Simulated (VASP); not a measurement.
# Sr (P6_3/mmc) in VASP: further runs

The runs below take Sr through single point, relaxation of cell and atoms, with r2SCAN.

Everything below comes from runs of VASP 6.6.1. Logs are shortened: lines on timing, memory, paths and dates and some standing lists are left out, and cuts for length are marked.

**1. The cell of the first run**

The structure is hexagonal, space group P6_3/mmc (No. 194). The conventional cell has a = 3.313 Å, b = 3.313 Å, c = 10.824 Å, α = 90.00°, β = 90.00°, γ = 120.00°. Within 4.4 Å of Sr (site symmetry -3m) lie 12 Sr at 3.31 Å. Within 4.4 Å of Sr (site symmetry -6m2) lie 12 Sr at 3.31 Å.

This isn't the form of Sr at room conditions, which is fcc.

**2. Single point, r2SCAN**

The input, POSCAR:

```
Sr
1.0
    3.3130313871      0.0000000000      0.0000000000
   -1.6565156936      2.8691693448      0.0000000000
    0.0000000000      0.0000000000     10.8244433130
Sr
4
Direct
    0.0000000000      0.0000000000      0.0000000000
    0.3333333333      0.6666666667      0.2500000000
    0.0000000000      0.0000000000      0.5000000000
    0.6666666667      0.3333333333      0.7500000000
```

The input, INCAR.step1:

```
ALGO     = Normal         # electronic algorithm
EDIFF    = 1E-4           # SCF threshold, eV
ENCUT    = 520            # plane-wave cutoff, eV
GGA      = PE             # functional
ISMEAR   = 0              # smearing method
LASPH    = T              # aspherical terms in the spheres
LCHARG   = F              # write CHGCAR
LREAL    = F              # projectors in reciprocal space
LWAVE    = T              # write WAVECAR
NBANDS   = 28             # bands
NELM     = 60             # most SCF steps
PREC     = Accurate       # precision mode
SIGMA    = 0.1            # smearing width, eV
```

The input, INCAR.step2:

```
ALGO     = Normal         # electronic algorithm
EDIFF    = 1E-7           # SCF threshold, eV
ENCUT    = 520            # plane-wave cutoff, eV
ISIF     = 2              # what is computed and relaxed
ISMEAR   = 0              # smearing method
ISTART   = 1            
LASPH    = T              # aspherical terms in the spheres
LCHARG   = T              # write CHGCAR
LELF     = T              # ELF
LMIXTAU  = T            
LREAL    = F              # projectors in reciprocal space
LVHAR    = T            
LWAVE    = F              # write WAVECAR
METAGGA  = R2SCAN         # meta-GGA
NBANDS   = 28             # bands
NELM     = 60             # most SCF steps
PREC     = Accurate       # precision mode
SIGMA    = 0.1            # smearing width, eV
```

The input, KPOINTS:

```
k-points
0
Gamma
  6 6 2
```

Potentials or basis: VASP PAW PBE potentials, release 64 (Sr_sv).

The run is started by

```
$ cat potpaw_PBE.64/Sr_sv/POTCAR > POTCAR
$ cp INCAR.step1 INCAR
$ mpirun -np 1 vasp_std > vasp.out
$ cp INCAR.step2 INCAR
$ mpirun -np 1 vasp_std > vasp.out
```

OUTCAR:

```text
EDIFF = 1E-7
   ENCUT = 520
   ISIF = 2
   ISMEAR = 0
   ISTART = 1
   LASPH = T
   LREAL = F
   METAGGA = R2SCAN
   NELM = 60
   PREC = Accurate

 ion  position               nearest neighbor table
   1  0.000  0.000  0.000-   2 3.31   4 3.31   4 3.31   2 3.31   4 3.31   2 3.31   2 4.69   4 4.69
                             2 4.69   4 4.69   2 4.69   4 4.69
   2  0.333  0.667  0.250-   1 3.31   3 3.31   1 3.31   3 3.31   1 3.31   3 3.31   1 4.69   3 4.69
                             1 4.69   3 4.69   1 4.69   3 4.69
   3  0.000  0.000  0.500-   2 3.31   4 3.31   4 3.31   2 3.31   4 3.31   2 3.31   2 4.69   4 4.69
                             2 4.69   4 4.69   2 4.69   4 4.69
   4  0.667  0.333  0.750-   1 3.31   3 3.31   1 3.31   3 3.31   1 3.31   3 3.31   1 4.69   3 4.69
                             1 4.69   3 4.69   1 4.69   3 4.69

  LATTYP: Found a hexagonal cell.
 ALAT       =     3.3130313871
 C/A-ratio  =     3.2672323465

  Lattice vectors:

 A1 = (   3.3130313871,   0.0000000000,   0.0000000000)
 A2 = (  -1.6565156936,   2.8691693448,   0.0000000000)
 A3 = (   0.0000000000,   0.0000000000,  10.8244433130)

Analysis of symmetry for initial positions (statically):
=====================================================================
 Subroutine PRICEL returns:
 Original cell was already a primitive cell.

 Routine SETGRP: Setting up the symmetry group for a
 hexagonal supercell.

 Subroutine GETGRP returns: Found 24 space group operations
 (whereof 12 operations were pure point group operations)
 out of a pool of 24 trial point group operations.

The static configuration has the point symmetry D_3d.
 The point group associated with its full space group is D_6h.

Analysis of symmetry for dynamics (positions and initial velocities):
=====================================================================
 Subroutine PRICEL returns:
 Original cell was already a primitive cell.

 Routine SETGRP: Setting up the symmetry group for a
 hexagonal supercell.

 Subroutine GETGRP returns: Found 24 space group operations
 (whereof 12 operations were pure point group operations)
 out of a pool of 24 trial point group operations.

The dynamic configuration has the point symmetry D_3d.
 The point group associated with its full space group is D_6h.

 Subroutine INISYM returns: Found 24 space group operations
 (whereof 12 operations are pure point group operations),
 and found     1 'primitive' translations

----------------------------------------------------------------------------------------

                                     Primitive cell

  volume of cell :     102.8933

  direct lattice vectors                    reciprocal lattice vectors
     3.313031387  0.000000000  0.000000000     0.301838372  0.174266465  0.000000000
    -1.656515694  2.869169345  0.000000000     0.000000000  0.348532931  0.000000000
     0.000000000  0.000000000 10.824443313     0.000000000  0.000000000  0.092383504

  length of vectors
     3.313031387  3.313031387 10.824443313     0.348532931  0.348532931  0.092383504

  position of ions in fractional coordinates (direct lattice)
     0.000000000  0.000000000  0.000000000
     0.333333333  0.666666667  0.250000000
     0.000000000  0.000000000  0.500000000
     0.666666667  0.333333333  0.750000000

  ion indices of the primitive-cell ions
   primitive index   ion index
                 1           1
                 2           2
                 3           3
                 4           4

----------------------------------------------------------------------------------------

 KPOINTS: k-points

Automatic generation of k-mesh.
 Grid dimensions read from file:
 generate k-points for:    6    6    2

 Generating k-lattice:

  Cartesian coordinates                     Fractional coordinates (reciprocal lattice)
     0.050306395  0.029044411  0.000000000     0.166666667  0.000000000  0.000000000
     0.000000000  0.058088822  0.000000000     0.000000000  0.166666667  0.000000000
     0.000000000  0.000000000  0.046191752     0.000000000  0.000000000  0.500000000

  Length of vectors
     0.058088822  0.058088822  0.046191752

  Shift w.r.t. Gamma in fractional coordinates (k-lattice)
     0.000000000  0.000000000  0.000000000

 Subroutine IBZKPT returns following result:
 ===========================================

 Found     14 irreducible k-points:

 Following reciprocal coordinates:
            Coordinates               Weight
  0.000000  0.000000  0.000000      1.000000
  0.166667 -0.000000  0.000000      6.000000
  0.333333 -0.000000  0.000000      6.000000
  0.500000  0.000000  0.000000      3.000000
  0.166667  0.166667  0.000000      6.000000
  0.333333  0.166667  0.000000     12.000000
  0.333333  0.333333  0.000000      2.000000
  0.000000  0.000000  0.500000      1.000000
  0.166667 -0.000000  0.500000      6.000000
  0.333333 -0.000000  0.500000      6.000000
  0.500000  0.000000  0.500000      3.000000
  0.166667  0.166667  0.500000      6.000000
  0.333333  0.166667  0.500000     12.000000
  0.333333  0.333333  0.500000      2.000000
   k-points           NKPTS =     14   k-points in BZ     NKDIM =     14   number of bands    NBANDS=     28
   number of dos      NEDOS =    301   number of ions     NIONS =      4
   total plane-waves  NPLWV =  65856
   dimension x,y,z NGX =    28 NGY =   28 NGZ =   84
   dimension x,y,z NGXF=    56 NGYF=   56 NGZF=  168
   ions per type =               4
   NGX,Y,Z   is equivalent  to a cutoff of  14.05, 14.05, 12.90 a.u.
   NGXF,Y,Z  is equivalent  to a cutoff of  28.10, 28.10, 25.80 a.u.
 SYSTEM =  unknown system
   PREC   = accura    normal or accurate (medium, high low for compatibility)
   ISTART =      1    job   : 0-new  1-cont  2-samecut
   ICHARG =      0    charge: 1-file 2-atom 10-const
   ISPIN  =      1    spin polarized calculation?
   LNONCOLLINEAR =      F non collinear calculations
   LSORBIT =      F    spin-orbit coupling
   LASPH  =      T    aspherical Exc in radial PAW
   ENCUT  =  520.0 eV  38.22 Ry    6.18 a.u.   6.16  6.16 20.13*2*pi/ulx,y,z
   NELM   =     60;   NELMIN=  2; NELMDL=  0     # of ELM steps
   EDIFF  = 0.1E-06   stopping-criterion for ELM
   LREAL  =      F    real-space projection
   EDIFFG = 0.1E-05   stopping-criterion for IOM
   NSW    =      0    number of steps for IOM
   IBRION =     -1    ionic relax: 0-MD 1-quasi-New 2-CG
   NFREE  =      0    steps in history (QN), initial steepest desc. (CG)
   ISIF   =      2    stress and relaxation
   ISYM   =      2    0-nonsym 1-usesym 2-fastsym
   POTIM  = 0.5000    time-step for ionic-motion
   TEBEG  =    0.0;   TEEND  =   0.0 temperature during run
   PSTRESS=    0.0 pullay stress
   NELECT =      40.0000    total number of electrons
   NUPDOWN=      -1.0000    fix difference up-down
   EMIN   =  10.00;   EMAX   =-10.00  energy-range for DOS
   EFERMI =   0.00;   METHOD = LEGACY
   ISMEAR =     0;   SIGMA  =   0.10  broadening in eV -4-tet -1-fermi 0-gaus
   EFERMI_NEDOS =   21; number of points for ismear=-14 and -15
   IALGO  =     38    algorithm
   IMIX   =      4    mixing-type and parameters
     AMIX     =   0.40;   BMIX     =  1.00
     AMIX_MAG =   1.60;   BMIX_MAG =  1.00
  volume/ion in A,a.u.               =      25.72       173.59
  Fermi-wavevector in a.u.,A,eV,Ry     =   1.194811  2.257865 19.423301  1.427572
  Thomas-Fermi vector in A             =   2.330791
   LORBIT       =      0    0 simple, 1 ext, 2 COOP (PROOUT), +10 PAW based schemes
   METAGGA = R2SCAN    functional components
   LHFCALC =     F    Hartree Fock is set to
   AEXX    =    0.0000 exact exchange contribution
   IVDW    =     0    specifies the selected vdW correction
   LEPSILON=     F    determine dielectric tensor
   LRPA    =     F    only Hartree local field effects (RPA)
 non-spin polarized calculation
 Gauss-broadening in eV      SIGMA  =   0.10
  energy-cutoff  :      520.00
  volume of cell :      102.89
 maximum number of plane-waves:      2802
 NGX is ok and might be reduce to    28
   NGX = 13   NGY = 13   NGZ = 41

 number of electron      40.0000000 magnetization

 Free energy of the ion-electron system (eV)
  ---------------------------------------------------
  ext. energy  EPLUGINS =         0.00000000
  ---------------------------------------------------
  free energy    TOTEN  =       -53.84540677 eV

  energy without entropy =      -53.82171496  energy(sigma->0) =      -53.83356087

 E-fermi :   5.2236     XC(G=0): -10.7208

 val. band max:        5.0691942739   @ k =   0.3333   0.1667   0.0000
 cond. band min:       5.2613985085   @ k =   0.1667   0.1667   0.0000
 fundamental gap:      0.1922042346
 Fermi energy:         5.2235528393

 k-point     1 :       0.0000    0.0000    0.0000
  band No.  band energies     occupation
      1     -32.0744      2.00000
      2     -31.9136      2.00000
      3     -31.8930      2.00000
      4     -31.7242      2.00000
      5     -14.5419      2.00000
      6     -13.6095      2.00000
[... 20 lines left out ...]
     27       8.2811      0.00000
     28       8.4708      0.00000

 k-point     2 :       0.1667   -0.0000    0.0000
  band No.  band energies     occupation
      1     -31.9982      2.00000
      2     -31.8562      2.00000
      3     -31.8356      2.00000
      4     -31.6875      2.00000
      5     -14.3706      2.00000
      6     -13.6827      2.00000
[... 20 lines left out ...]
     27       8.7332      0.00000
     28       8.8665      0.00000

 k-point     3 :       0.3333   -0.0000    0.0000
  band No.  band energies     occupation
      1     -31.8295      2.00000
      2     -31.7386      2.00000
      3     -31.7180      2.00000
      4     -31.6249      2.00000
      5     -14.1860      2.00000
      6     -14.1741      2.00000
[... 306 lines left out ...]
      3     -31.6258      2.00000
      4     -31.6258      2.00000
      5     -14.2417      2.00000
      6     -14.2417      2.00000
[... 20 lines left out ...]
     27       8.0633      0.00000
     28       8.0633      0.00000

 k-point    14 :       0.3333    0.3333    0.5000
  band No.  band energies     occupation
      1     -31.6487      2.00000
      2     -31.6487      2.00000
      3     -31.6279      2.00000
      4     -31.6279      2.00000
      5     -14.0817      2.00000
      6     -14.0817      2.00000
[... 20 lines left out ...]
     27       7.4491      0.00000
     28       7.4491      0.00000

------------------------ aborting loop because EDIFF is reached ----------------------------------------

  FORCE on cell =-STRESS in cart. coord.  units (eV):
  Direction    XX          YY          ZZ          XY          YZ          ZX
  --------------------------------------------------------------------------------------
  -------------------------------------------------------------------------------------
  Total       17.2252075     17.2252075     17.5551894     -0.0000000      0.0000000      0.0000000
  in kB      268.2178898    268.2178898    273.3561178     -0.0000000      0.0000000      0.0000000
  external PRESSURE =     269.9306324 kB  Pullay stress =       0.0000000 kB

 VOLUME and BASIS-vectors are now :
 -----------------------------------------------------------------------------
  energy-cutoff  :      520.00
  volume of cell :      102.89
      direct lattice vectors                 reciprocal lattice vectors
     3.313031387  0.000000000  0.000000000     0.301838372  0.174266465  0.000000000
    -1.656515694  2.869169345  0.000000000     0.000000000  0.348532931  0.000000000
     0.000000000  0.000000000 10.824443313     0.000000000  0.000000000  0.092383504

 POSITION                                       TOTAL-FORCE (eV/Angst)
 -----------------------------------------------------------------------------------
      0.00000      0.00000      0.00000        -0.000000      0.000000      0.000000
     -0.00000      1.91278      2.70611        -0.000000      0.000000      0.000000
      0.00000      0.00000      5.41222        -0.000000      0.000000      0.000000
      1.65652      0.95639      8.11833         0.000000     -0.000000      0.000000
 -----------------------------------------------------------------------------------
    total drift:                                0.000000     -0.000000      0.000000

  FREE ENERGIE OF THE ION-ELECTRON SYSTEM (eV)
  ---------------------------------------------------
  free  energy   TOTEN  =       -53.8454067694 eV

  energy  without entropy=      -53.8217149644  energy(sigma->0) =      -53.83356087
```

Run time: 9.8 min. Hardware: 1 thread of AMD EPYC, shared host; peak memory 0.23 GiB.

What came out:

- Free energy: -53.8454 eV
- Pressure: 27.0 GPa
- Band gap on the k mesh: zero (bands 20 and 21 overlap by 0.79 eV)

Caveat: the k points lie up to 0.36 Å⁻¹ apart, too coarse for converged energies and pressures of a metal; the PAW data sets were made with another functional, which shifts forces and pressure a little.

(Continued in part 2 of 2.)

The gap in the log of VASP goes by the Fermi energy; the results here count the filled bands.